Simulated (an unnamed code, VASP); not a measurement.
WS2 in VASP and in the unnamed code

File INCAR:

```
PREC     = Accurate       # precision mode
ENCUT    = 400            # plane-wave cutoff, eV
EDIFF    = 1E-6           # SCF threshold, eV
ISMEAR   = 0              # smearing method
SIGMA    = 0.04           # smearing width, eV
LREAL    = False          # projectors in reciprocal space
LASPH    = True           # aspherical terms in the spheres
NELM     = 120            # most SCF steps
ALGO     = Normal         # electronic algorithm
ISIF     = 2              # what is computed and relaxed
LWAVE    = False          # write WAVECAR
LCHARG   = False          # write CHGCAR
LDIPOL   = True         
IDIPOL   = 3            
DIPOL    = 0.5 0.5 0.371
GGA      = PS             # functional
NBANDS   = 20             # bands
GGA_COMPAT= False        
NELMDL   = -8
```

The input KPOINTS:

```
regular mesh
0
Gamma
  12 12 1
```

File POSCAR:

```
WS2
1.0
    3.1764523199      0.0000000000      0.0000000000
   -1.5882261599      2.7508884030      0.0000000000
    0.0000000000      0.0000000000     24.9400000000
S W
2 1
Direct
    0.6666666667      0.3333333333      0.3090670531
    0.6666666667      0.3333333333      0.4338698532
    0.3333333333      0.6666666667      0.3714436837
```

Input for the unnamed code:

```yaml
crystal:
  lattice:
    - [3.1764523199, 0.0, 0.0]
    - [-1.5882261599, 2.750888403, 0.0]
    - [0.0, 0.0, 24.94]
  atoms:
    - { symbol: S, position: [0.6666666667, 0.3333333333, 0.3090670531] }
    - { symbol: W, position: [0.3333333333, 0.6666666667, 0.3714436837] }
    - { symbol: S, position: [0.6666666667, 0.3333333333, 0.4338698532] }
basis:
  ecutwfc: 420
kpoints:
  mp_grid: { grid: [12, 12, 1] }
hamiltonian:
  xc: pbesol
  pseudopotentials: { kind: paw, paw: { folder: soft_1 } }
scf:
  occupations: { method: gaussian, width: 0.04 }
  n_extra_bands: 7
  max_iter: 160
output:
  forces: true
  eigenvalues: true
  write_density: true
  write_potential: true
  elf: true
  volumetric_format: npy
efield:
  axis: 3
  dipole_correction: true
```

Alike in both runs: task single point; functional PBEsol; k mesh 12 × 12 × 1; occupations gaussian, width 0.04 eV; no spin polarisation.

```csv
,VASP,unnamed code
version,VASP 6.6.1,unnamed code
potentials or method,"VASP PAW PBE potentials, release 64 (S, W_sv), cutoff 400 eV","scalar-relativistic, plane waves, PAW"
valence electrons in the cell,26,26
```

|  | VASP | unnamed code | unnamed code less VASP |
| --- | --- | --- | --- |
| gap on the k mesh at the Fermi level (eV) | 1.80 | 1.79 | -0.010 |
| least direct gap on the mesh (eV) | 1.80 | 1.80 | -0.003 |
| rms of the force components (eV/Å) | 0.010 | 0.010 | -0.0002 |

VASP's potentials were made for PBE, not for PBEsol, and the unnamed code warns of the same on its side. With one functional, cell and mesh, what is left measures potentials, basis and numerics. The unnamed code's warnings: xc potential rough in thin density.

Neither program's run includes spin-orbit coupling.

Time and hardware:

|  | VASP | unnamed code |
| --- | --- | --- |
| wall time | not given | 5.2 s |
| run on | 1 core | 2 threads |
| processor | Intel Xeon Platinum 8259CL (Skylake/Cascade Lake) | Intel Xeon Platinum 8488C (Sapphire Rapids) |
| launch command | `mpirun -np 1 vasp_std > vasp.out` | `dft run input.yaml --threads 2 --pin off --max-ram 5120MiB --backend cpu --events-out ev --progress --plain --runs-dir out` |

Each run was timed once on a shared host, so it is rough. A run may also have computed things that aren't shown. The unnamed code was a development build. These times show the scale of the cost.
